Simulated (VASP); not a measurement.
# As2S (Pnnm) in VASP: further runs, part 2 of 2

VASP 6.6.1. Earlier steps stand in the parts before.

## (3) Single point, PBE

This run uses another cell than the first one, of 20.93 Å³/atom.

Contents of INCAR:

```
SYSTEM = As2S
  ALGO = Normal
  EDIFF = 1E-6
  ENCUT = 500
  GGA = PE
  GGA_COMPAT = .False.
  ISIF = 2
  ISMEAR = 0
  LASPH = .True.
  LCHARG = .False.
  LREAL = .False.
  LWAVE = .False.
  NBANDS = 25
  NELM = 120
  PREC = Accurate
  SIGMA = 0.1
```

Contents of KPOINTS:

```
k-points
0
Gamma
  4 4 6
  0 0 0
```

Contents of POSCAR:

```
As2S
1.0
    5.6574950348      0.0000000000      0.0000000000
    0.0000000000      5.8297585054      0.0000000000
    0.0000000000      0.0000000000      3.8079293503
As S
4 2
Direct
    0.2250000000      0.8250000000      0.5000000000
    0.7250000000      0.6750000000      0.0000000000
    0.7750000000      0.1750000000      0.5000000000
    0.2750000000      0.3250000000      0.0000000000
    0.5000000000      0.5000000000      0.5000000000
    0.0000000000      0.0000000000      0.0000000000
```

Potentials or basis: VASP PAW PBE potentials, release 64 (As, S).

Started as:

```
> cat potpaw_PBE.64/As/POTCAR potpaw_PBE.64/S/POTCAR > POTCAR
> mpirun -np 1 vasp_std > vasp.out
```

OUTCAR:

```text
SYSTEM = As2S
   EDIFF = 1E-6
   ENCUT = 500
   GGA = PE
   ISIF = 2
   ISMEAR = 0
   LASPH = .True.
   LREAL = .False.
   NELM = 120
   PREC = Accurate

 ion  position               nearest neighbor table
   1  0.225  0.825  0.500-   5 2.45   6 2.51   6 2.51
   2  0.725  0.675  0.000-   6 2.45   5 2.51   5 2.51
   3  0.775  0.175  0.500-   5 2.45   6 2.51   6 2.51
   4  0.275  0.325  0.000-   6 2.45   5 2.51   5 2.51
   5  0.500  0.500  0.500-   1 2.45   3 2.45   2 2.51   4 2.51   2 2.51   4 2.51
   6  0.000  0.000  0.000-   2 2.45   4 2.45   3 2.51   1 2.51   1 2.51   3 2.51
[... 883 lines left out ...]
  -------------------------------------------------------------------------------------
  Total        1.7059271      3.3708194      5.7736307      0.0000000      0.0000000      0.0000000
  in kB       21.7624318     43.0013840     73.6539356      0.0000000      0.0000000      0.0000000
  external PRESSURE =      46.1392505 kB  Pullay stress =       0.0000000 kB

 VOLUME and BASIS-vectors are now :
 -----------------------------------------------------------------------------
  energy-cutoff  :      500.00
  volume of cell :      125.59
      direct lattice vectors                 reciprocal lattice vectors
     5.657495035  0.000000000  0.000000000     0.176756673  0.000000000  0.000000000
     0.000000000  5.829758505  0.000000000     0.000000000  0.171533692  0.000000000
     0.000000000  0.000000000  3.807929350     0.000000000  0.000000000  0.262609914

 POSITION                                       TOTAL-FORCE (eV/Angst)
 -----------------------------------------------------------------------------------
      1.27294      4.80955      1.90396         0.221450      0.221277      0.000000
      4.10168      3.93509      0.00000         0.221450     -0.221277     -0.000000
      4.38456      1.02021      1.90396        -0.221450     -0.221277      0.000000
      1.55581      1.89467      0.00000        -0.221450      0.221277      0.000000
      2.82875      2.91488      1.90396        -0.000000      0.000000      0.000000
      0.00000      0.00000      0.00000        -0.000000      0.000000      0.000000
 -----------------------------------------------------------------------------------
    total drift:                               -0.000000     -0.000000     -0.000000

  FREE ENERGIE OF THE ION-ELECTRON SYSTEM (eV)
  ---------------------------------------------------
  free  energy   TOTEN  =       -22.1191628233 eV

  energy  without entropy=      -22.0904314781  energy(sigma->0) =      -22.10479715
```

OSZICAR:

```text
N       E                     dE             d eps       ncg     rms          rms(c)
DAV:   1     0.129040182299E+03    0.12904E+03   -0.12453E+04  1800   0.104E+03
DAV:   2    -0.119512897396E+02   -0.14099E+03   -0.13169E+03  2356   0.173E+02
DAV:   3    -0.220155791295E+02   -0.10064E+02   -0.97391E+01  2285   0.463E+01
DAV:   4    -0.221669066288E+02   -0.15133E+00   -0.15086E+00  2091   0.640E+00
DAV:   5    -0.221695755951E+02   -0.26690E-02   -0.26679E-02  2271   0.864E-01    0.187E+01
DAV:   6    -0.221222792043E+02    0.47296E-01   -0.63920E-02  2108   0.148E+00    0.114E+01
DAV:   7    -0.221192874008E+02    0.29918E-02   -0.43025E-02  2083   0.102E+00    0.299E-01
DAV:   8    -0.221190929740E+02    0.19443E-03   -0.17324E-03  2087   0.217E-01    0.129E-01
DAV:   9    -0.221191453220E+02   -0.52348E-04   -0.52315E-04  2146   0.108E-01    0.349E-02
DAV:  10    -0.221191566448E+02   -0.11323E-04   -0.45945E-05  2054   0.353E-02    0.177E-02
DAV:  11    -0.221191626829E+02   -0.60382E-05   -0.92808E-06  2039   0.176E-02    0.317E-03
DAV:  12    -0.221191628233E+02   -0.14040E-06   -0.31672E-07  1058   0.301E-03
   1 F= -.22119163E+02 E0= -.22104797E+02  d E =-.287313E-01
```

stdout:

```text
POSCAR found type information on POSCAR AsS
 POSCAR found :  2 types and       6 ions
 scaLAPACK will be used
 LDA part: xc-table for (Slater+PW92), standard interpolation
 POSCAR, INCAR and KPOINTS ok, starting setup
 FFT: planning ... GRIDC
 FFT: planning ... GRID_SOFT
 FFT: planning ... GRID
 WAVECAR not read
 entering main loop
```

It took 76 s on 1 thread of Intel Xeon 8481C, shared host; peak memory 0.27 GiB.

What came out:

| Item | Value |
| --- | --- |
| Free energy | -22.1192 eV |
| Pressure | 4.6 GPa |
| Largest force | 0.313 eV/Å |
| Band gap on the k mesh | zero (bands 16 and 17 overlap by 1.03 eV) |

Forces on the atoms (eV/Å):
```
As   0.221  0.221  0.000
As   0.221 -0.221  0.000
As  -0.221 -0.221  0.000
As  -0.221  0.221  0.000
S    0.000  0.000  0.000
S    0.000  0.000  0.000
```

Levels at points of the mesh, in eV from the Fermi level:
```csv
k point,band 14,band 15,band 16,band 17,band 18,band 19
"(0.00, 0.00, 0.00)",-1.07,-0.79,-0.43,-0.34,0.80,1.05
"(0.50, 0.00, 0.00)",-1.94,-0.17,-0.17,1.04,1.04,1.63
"(0.00, 0.50, 0.00)",-1.99,-0.06,-0.06,0.99,0.99,1.49
"(0.50, 0.50, 0.00)",-1.24,-0.68,-0.68,-0.38,-0.38,0.00
"(0.00, 0.00, 0.50)",-1.79,-1.32,-1.32,-0.77,-0.77,3.80
"(0.50, 0.00, 0.50)",-0.91,0.12,0.12,0.33,0.33,1.17
"(0.00, 0.50, 0.50)",-1.43,-0.02,-0.02,0.37,0.37,1.17
"(0.50, 0.50, 0.50)",-1.44,-0.29,-0.29,0.37,0.37,2.83
```

Caveat: the stress differs along the axes, from 2 to 7 GPa.
